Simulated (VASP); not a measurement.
# AlNi (CsCl type) (Pm-3m) in VASP: relaxation of cell and atoms with PBE

Aim: the relaxation of cell and atoms of AlNi (CsCl type) with PBE.

Program: VASP 6.6.1. These are calculated values, not measurements. Logs are shortened: lines on timing, memory, paths and dates and some standing lists are left out, and cuts for length are marked.

### Step 1. The cell of the first run

The structure is cubic, space group Pm-3m (No. 221). The conventional cell has a = 2.800 Å, b = 2.800 Å, c = 2.800 Å, α = 90.00°, β = 90.00°, γ = 90.00°. Within 3.2 Å of Ni (site symmetry m-3m) lie 8 Al at 2.42 Å and 6 Ni at 2.80 Å. Al (site symmetry m-3m) has 8 Ni at 2.42 Å and 6 Al at 2.80 Å within 3.2 Å.

### Step 2. Relaxation of cell and atoms, PBE

Contents of INCAR:

```
SYSTEM = AlNi
ALGO = Normal
EDIFF = 1E-7
EDIFFG = -0.005
ENCUT = 600
GGA = PE
GGA_COMPAT = .False.
IBRION = 2
ISIF = 3
ISMEAR = -1
LASPH = .True.
LCHARG = .False.
LREAL = .False.
LWAVE = .False.
NELM = 120
NELMIN = 4
NSW = 60
PREC = Accurate
SIGMA = 0.08
```

Contents of KPOINTS:

```
k-points
0
Gamma
  14 14 14
  0 0 0
```

Contents of POSCAR:

```
AlNi
1.0
    2.7995064354      0.0000000000      0.0000000000
    0.0000000000      2.7995064354      0.0000000000
    0.0000000000      0.0000000000      2.7995064354
Ni Al
1 1
Direct
    0.0000000000      0.0000000000      0.0000000000
    0.5000000000      0.5000000000      0.5000000000
```

Potentials or basis: VASP PAW PBE potentials, release 64 (Ni, Al).

Started as:

```
> cat potpaw_PBE.64/Ni/POTCAR potpaw_PBE.64/Al/POTCAR > POTCAR
> mpirun -np 1 vasp_std > vasp.out
```

OUTCAR:

```text
SYSTEM = AlNi
   EDIFF = 1E-7
   EDIFFG = -0.005
   ENCUT = 600
   GGA = PE
   IBRION = 2
   ISIF = 3
   ISMEAR = -1
   LASPH = .True.
   LREAL = .False.
   NELM = 120
   NELMIN = 4
   NSW = 60
   PREC = Accurate

 ion  position               nearest neighbor table
   1  0.000  0.000  0.000-   2 2.42   2 2.42   2 2.42   2 2.42   2 2.42   2 2.42   2 2.42   2 2.42

   2  0.500  0.500  0.500-   1 2.42   1 2.42   1 2.42   1 2.42   1 2.42   1 2.42   1 2.42   1 2.42

  LATTYP: Found a simple cubic cell.
 ALAT       =     2.7995064354

  Lattice vectors:

 A1 = (   2.7995064354,   0.0000000000,   0.0000000000)
 A2 = (   0.0000000000,   2.7995064354,   0.0000000000)
 A3 = (   0.0000000000,   0.0000000000,   2.7995064354)

Analysis of symmetry for initial positions (statically):
=====================================================================
 Subroutine PRICEL returns:
 Original cell was already a primitive cell.

 Routine SETGRP: Setting up the symmetry group for a
 simple cubic supercell.

 Subroutine GETGRP returns: Found 48 space group operations
 (whereof 48 operations were pure point group operations)
 out of a pool of 48 trial point group operations.

The static configuration has the point symmetry O_h .

Analysis of symmetry for dynamics (positions and initial velocities):
=====================================================================
 Subroutine PRICEL returns:
 Original cell was already a primitive cell.

 Routine SETGRP: Setting up the symmetry group for a
 simple cubic supercell.

 Subroutine GETGRP returns: Found 48 space group operations
 (whereof 48 operations were pure point group operations)
 out of a pool of 48 trial point group operations.

The dynamic configuration has the point symmetry O_h .

 Subroutine INISYM returns: Found 48 space group operations
 (whereof 48 operations are pure point group operations),
 and found     1 'primitive' translations

----------------------------------------------------------------------------------------

                                     Primitive cell

  volume of cell :      21.9404

  direct lattice vectors                    reciprocal lattice vectors
     2.799506435  0.000000000  0.000000000     0.357205823  0.000000000  0.000000000
     0.000000000  2.799506435  0.000000000     0.000000000  0.357205823  0.000000000
     0.000000000  0.000000000  2.799506435     0.000000000  0.000000000  0.357205823

  length of vectors
     2.799506435  2.799506435  2.799506435     0.357205823  0.357205823  0.357205823

  position of ions in fractional coordinates (direct lattice)
     0.000000000  0.000000000  0.000000000
     0.500000000  0.500000000  0.500000000

  ion indices of the primitive-cell ions
   primitive index   ion index
                 1           1
                 2           2

----------------------------------------------------------------------------------------

 KPOINTS: k-points

Automatic generation of k-mesh.
 Grid dimensions read from file:
 generate k-points for:   14   14   14

 Generating k-lattice:

  Cartesian coordinates                     Fractional coordinates (reciprocal lattice)
     0.025514702  0.000000000  0.000000000     0.071428571  0.000000000  0.000000000
     0.000000000  0.025514702  0.000000000     0.000000000  0.071428571  0.000000000
     0.000000000  0.000000000  0.025514702     0.000000000  0.000000000  0.071428571

  Length of vectors
     0.025514702  0.025514702  0.025514702

  Shift w.r.t. Gamma in fractional coordinates (k-lattice)
     0.000000000  0.000000000  0.000000000

 Subroutine IBZKPT returns following result:
 ===========================================

 Found    120 irreducible k-points:

 Following reciprocal coordinates:
            Coordinates               Weight
  0.000000  0.000000  0.000000      1.000000
  0.071429  0.000000  0.000000      6.000000
  0.142857  0.000000  0.000000      6.000000
  0.214286  0.000000  0.000000      6.000000
  0.285714  0.000000  0.000000      6.000000
  0.357143  0.000000  0.000000      6.000000
[... 16 lines left out ...]
  0.285714  0.214286  0.000000     24.000000
  0.357143  0.214286  0.000000     24.000000
 [... further k-points ...]
   k-points           NKPTS =    120   k-points in BZ     NKDIM =    120   number of bands    NBANDS=     10
   number of dos      NEDOS =    301   number of ions     NIONS =      2
   total plane-waves  NPLWV =  13824
   dimension x,y,z NGX =    24 NGY =   24 NGZ =   24
   dimension x,y,z NGXF=    48 NGYF=   48 NGZF=   48
   ions per type =               1   1
   NGX,Y,Z   is equivalent  to a cutoff of  14.25, 14.25, 14.25 a.u.
   NGXF,Y,Z  is equivalent  to a cutoff of  28.50, 28.50, 28.50 a.u.
 SYSTEM =  AlNi
   PREC   = accura    normal or accurate (medium, high low for compatibility)
   ISTART =      0    job   : 0-new  1-cont  2-samecut
   ICHARG =      2    charge: 1-file 2-atom 10-const
   ISPIN  =      1    spin polarized calculation?
   LNONCOLLINEAR =      F non collinear calculations
   LSORBIT =      F    spin-orbit coupling
   LASPH  =      T    aspherical Exc in radial PAW
   ENCUT  =  600.0 eV  44.10 Ry    6.64 a.u.   5.59  5.59  5.59*2*pi/ulx,y,z
   NELM   =    120;   NELMIN=  4; NELMDL= -5     # of ELM steps
   EDIFF  = 0.1E-06   stopping-criterion for ELM
   LREAL  =      F    real-space projection
   EDIFFG = -.5E-02   stopping-criterion for IOM
   NSW    =     60    number of steps for IOM
   IBRION =      2    ionic relax: 0-MD 1-quasi-New 2-CG
   NFREE  =      1    steps in history (QN), initial steepest desc. (CG)
   ISIF   =      3    stress and relaxation
   ISYM   =      2    0-nonsym 1-usesym 2-fastsym
   POTIM  = 0.5000    time-step for ionic-motion
   TEBEG  =    0.0;   TEEND  =   0.0 temperature during run
   PSTRESS=    0.0 pullay stress
   NELECT =      13.0000    total number of electrons
   NUPDOWN=      -1.0000    fix difference up-down
   EMIN   =  10.00;   EMAX   =-10.00  energy-range for DOS
   EFERMI =   0.00;   METHOD = LEGACY
   ISMEAR =    -1;   SIGMA  =   0.08  broadening in eV -4-tet -1-fermi 0-gaus
   EFERMI_NEDOS =   21; number of points for ismear=-14 and -15
   IALGO  =     38    algorithm
   IMIX   =      4    mixing-type and parameters
     AMIX     =   0.40;   BMIX     =  1.00
     AMIX_MAG =   1.60;   BMIX_MAG =  1.00
  volume/ion in A,a.u.               =      10.97        74.03
  Fermi-wavevector in a.u.,A,eV,Ry     =   1.375016  2.598404 25.724121  1.890670
  Thomas-Fermi vector in A             =   2.500390
   LORBIT       =      0    0 simple, 1 ext, 2 COOP (PROOUT), +10 PAW based schemes
   GGA     = PE    functional components
   LHFCALC =     F    Hartree Fock is set to
   AEXX    =    0.0000 exact exchange contribution
   IVDW    =     0    specifies the selected vdW correction
   LEPSILON=     F    determine dielectric tensor
   LRPA    =     F    only Hartree local field effects (RPA)
 conjugate gradient relaxation of ions
 non-spin polarized calculation
  energy-cutoff  :      600.00
  volume of cell :       21.94
 maximum number of plane-waves:       756
 NGX is ok and might be reduce to    24

--------------------------------------- Ionic step        1  -------------------------------------------

 number of electron      12.9999987 magnetization

 Free energy of the ion-electron system (eV)
  ---------------------------------------------------
  ext. energy  EPLUGINS =         0.00000000
  ---------------------------------------------------
  free energy    TOTEN  =       -10.41975316 eV

  energy without entropy =      -10.40199727  energy(sigma->0) =      -10.41087522

 E-fermi :  11.1943     XC(G=0): -12.4689

 val. band max:       11.1857400089   @ k =   0.3571   0.2143   0.0714
 cond. band min:      11.1946064112   @ k =   0.5000   0.3571   0.3571
 fundamental gap:      0.0088664023
 Fermi energy:        11.1943373483

 k-point     1 :       0.0000    0.0000    0.0000
  band No.  band energies     occupation
      1      -0.5731      2.00000
      2       7.5433      2.00000
      3       7.5433      2.00000
      4       9.4787      2.00000
      5       9.4787      2.00000
      6       9.4787      2.00000
      7      17.0901      0.00000
      8      17.0901      0.00000
      9      17.0901      0.00000
     10      19.6183      0.00000
[... 287 lines left out ...]
 k-point    24 :       0.3571    0.2143    0.0000
  band No.  band energies     occupation
      1       2.6357      2.00000
      2       6.5856      2.00000
      3       7.9963      2.00000
      4       8.6035      2.00000
      5       8.8844      2.00000
      6       9.2602      2.00000
      7      11.1167      1.45064
      8      15.2538      0.00000
      9      19.4046      0.00000
     10      20.9565      0.00000

 [... further k-points ...]

------------------------ aborting loop because EDIFF is reached ----------------------------------------

  FORCE on cell =-STRESS in cart. coord.  units (eV):
  Direction    XX          YY          ZZ          XY          YZ          ZX
  --------------------------------------------------------------------------------------
  -------------------------------------------------------------------------------------
  Total        2.6612308      2.6612308      2.6612308     -0.0000000     -0.0000000      0.0000000
  in kB      194.3339691    194.3339691    194.3339691     -0.0000000     -0.0000000      0.0000000
  external PRESSURE =     194.3339691 kB  Pullay stress =       0.0000000 kB
[... 89 lines left out ...]
  FREE ENERGIE OF THE ION-ELECTRON SYSTEM (eV)
  ---------------------------------------------------
  free  energy   TOTEN  =       -10.5463329341 eV

  energy  without entropy=      -10.5272504308  energy(sigma->0) =      -10.53679168

[... ionic steps 4 to 14 ...]

--------------------------------------- Ionic step       15  -------------------------------------------

 number of electron      13.0000013 magnetization

------------------------ aborting loop because EDIFF is reached ----------------------------------------

  FORCE on cell =-STRESS in cart. coord.  units (eV):
  Direction    XX          YY          ZZ          XY          YZ          ZX
  --------------------------------------------------------------------------------------
  -------------------------------------------------------------------------------------
  Total        0.0178489      0.0178489      0.0178489     -0.0000000      0.0000000      0.0000000
  in kB        1.1815019      1.1815019      1.1815019     -0.0000000      0.0000000      0.0000000
  external PRESSURE =       1.1815019 kB  Pullay stress =       0.0000000 kB
[... 57 lines left out ...]
  energy  without entropy=      -10.5272792238  energy(sigma->0) =      -10.53681058

--------------------------------------- Ionic step       17  -------------------------------------------

 number of electron      13.0000013 magnetization

 Free energy of the ion-electron system (eV)
  ---------------------------------------------------
  ext. energy  EPLUGINS =         0.00000000
  ---------------------------------------------------
  free energy    TOTEN  =       -10.54634412 eV

  energy without entropy =      -10.52727483  energy(sigma->0) =      -10.53680948

 E-fermi :   9.8437     XC(G=0): -11.9868

 val. band max:        9.8141273749   @ k =   0.3571   0.1429   0.1429
 cond. band min:       9.8595139836   @ k =   0.3571   0.2857   0.0714
 fundamental gap:      0.0453866087
 Fermi energy:         9.8437383512

 k-point     1 :       0.0000    0.0000    0.0000
  band No.  band energies     occupation
      1      -1.1870      2.00000
      2       6.6904      2.00000
      3       6.6904      2.00000
      4       8.3399      2.00000
      5       8.3399      2.00000
      6       8.3399      2.00000
      7      15.3029      0.00000
      8      15.3029      0.00000
      9      15.3029      0.00000
     10      17.9403      0.00000
[... 287 lines left out ...]
 k-point    24 :       0.3571    0.2143    0.0000
  band No.  band energies     occupation
      1       1.8234      2.00000
      2       5.6722      2.00000
      3       7.0567      2.00000
      4       7.5790      2.00000
      5       7.8223      2.00000
      6       8.1537      2.00000
      7       9.7460      1.54458
      8      13.5477      0.00000
      9      17.6288      0.00000
     10      18.9107      0.00000

 [... further k-points ...]

------------------------ aborting loop because EDIFF is reached ----------------------------------------

  FORCE on cell =-STRESS in cart. coord.  units (eV):
  Direction    XX          YY          ZZ          XY          YZ          ZX
  --------------------------------------------------------------------------------------
  -------------------------------------------------------------------------------------
  Total        0.0005586      0.0005586      0.0005586      0.0000000     -0.0000000     -0.0000000
  in kB        0.0369516      0.0369516      0.0369516      0.0000000     -0.0000000     -0.0000000
  external PRESSURE =       0.0369516 kB  Pullay stress =       0.0000000 kB
[... 17 lines left out ...]
  FREE ENERGIE OF THE ION-ELECTRON SYSTEM (eV)
  ---------------------------------------------------
  free  energy   TOTEN  =       -10.5463441248 eV

  energy  without entropy=      -10.5272748347  energy(sigma->0) =      -10.53680948

 reached required accuracy - stopping structural energy minimisation
```

It used 160 s of CPU time on 1 thread of Intel Xeon 8481C, with other jobs on the host.

What came out:

| Quantity | Value |
| --- | --- |
| Free energy | -10.5463 eV |
| Relaxed volume | 12.11 Å³/atom |
| Relaxed cell | a = 2.893 Å, b = 2.893 Å, c = 2.893 Å, α = 90.00°, β = 90.00°, γ = 90.00° |
| Space group after relaxing (to 0.1 Å) | Pm-3m (No. 221) |
| Energy gained by relaxing | 63.3 meV/atom |
| Ionic steps | 17 |
| Pressure after relaxing | 0.0 GPa |
| Band gap on the k mesh | zero (an odd number of electrons rules out a gap without spin polarisation) |

Step by step:
```
step  energy change (eV)  largest force (eV/Å)  pressure (GPa)  volume (Å³)
   1              0.0000                0.0000           19.43        21.94
   2             -0.0406                0.0000          -11.44        26.44
   3             -0.1266                0.0000           -0.15        24.24
   4             -0.1266                0.0000            0.18        24.20
   5             -0.1266                0.0000            0.17        24.20
   6             -0.1266                0.0000            0.16        24.20
   7             -0.1266                0.0000            0.16        24.20
   8             -0.1266                0.0000            0.16        24.20
   9             -0.1266                0.0000            0.16        24.20
  10             -0.1266                0.0000            0.16        24.20
  11             -0.1266                0.0000            0.16        24.20
  12             -0.1266                0.0000            0.15        24.20
  13             -0.1266                0.0000            0.15        24.20
  14             -0.1266                0.0000            0.14        24.20
  15             -0.1266                0.0000            0.12        24.20
  16             -0.1266                0.0000            0.08        24.21
  17             -0.1266                0.0000            0.00        24.22
```

Final structure:
```
Ni Al
1.0
     2.89335    0.00000    0.00000
     0.00000    2.89335    0.00000
     0.00000    0.00000    2.89335
Ni Al
1 1
Direct
  0.00000 0.00000 0.00000
  0.50000 0.50000 0.50000
```

Spin polarisation is off, so any magnetic state and its effect on volume and gap are missing.

The gap in the log of VASP goes by the Fermi energy; the results here count the filled bands.